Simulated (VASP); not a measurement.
A run of VASP 6.6.1:

File POSCAR:

```
Hf2Pd2Se2Br2O3
1.0
    7.5866600000     -1.7097100000     -1.1757600000
    7.5866600000      1.7097100000     -1.1757600000
   -2.0244600000      0.0000000000     13.0515500000
Hf Pd Se Br O
2 2 2 2 3
Direct
    0.9451400000      0.9451400000      0.0614400000
    0.6062800000      0.6062800000      0.2830900000
    0.1792000000      0.1792000000      0.5096400000
    0.3228600000      0.3228600000      0.7430700000
    0.9223200000      0.9223200000      0.8456600000
    0.7899100000      0.7899100000      0.5880000000
    0.5864500000      0.5864500000      0.0452000000
    0.2460400000      0.2460400000      0.2865100000
    0.5970100000      0.5970100000      0.4212700000
    0.3855400000      0.3855400000      0.0730200000
    0.0309400000      0.0309400000      0.2216900000
```

The input INCAR.step1:

```
SYSTEM = Hf2Pd2Se2Br2O3
ALGO = Normal ; EDIFF = 1E-5
ENCUT = 520 ; GGA = PE
ISIF = 2 ; ISMEAR = -1
KPAR = 4 ; LASPH = .True.
LCHARG = .False. ; LREAL = .False.
LWAVE = .True. ; NBANDS = 53
NELM = 80 ; PREC = Accurate
SIGMA = 0.05
```

INCAR.step2

```
SYSTEM = Hf2Pd2Se2Br2O3
AEXX = 0.25 ; ALGO = Normal
EDIFF = 1E-7 ; ENCUT = 520
GGA = PE ; ISIF = 2
ISMEAR = -1 ; ISTART = 1
KPAR = 4 ; LASPH = .True.
LCHARG = .False. ; LHFCALC = .True.
LREAL = .False. ; LWAVE = .False.
NBANDS = 53 ; NELM = 80
PREC = Accurate ; PRECFOCK = Fast
SIGMA = 0.05
```

Contents of KPOINTS:

```
k-points
0
Gamma
  4 4 1
  0 0 0
```

Potentials or basis: VASP PAW PBE potentials, release 64 (Hf_pv, Pd, Se, Br, O).

The run is started by

```bash
$ cat potpaw_PBE.64/Hf_pv/POTCAR potpaw_PBE.64/Pd/POTCAR potpaw_PBE.64/Se/POTCAR potpaw_PBE.64/Br/POTCAR potpaw_PBE.64/O/POTCAR > POTCAR
$ cp INCAR.step1 INCAR
$ mpirun -np 4 vasp_std > vasp.out
$ cp INCAR.step2 INCAR
$ mpirun -np 4 vasp_std > vasp.out
```

Hardware: 4 MPI ranks on Intel(R) Xeon(R) 6975P-C (Granite Rapids), with other jobs on the host.

Problem. How long does it take, and how much memory?

Solution. Wall time 32 min on 4 MPI ranks on Intel(R) Xeon(R) 6975P-C (Granite Rapids) (shared host), peak memory 0.89 GiB a rank. Counts: k points 7.
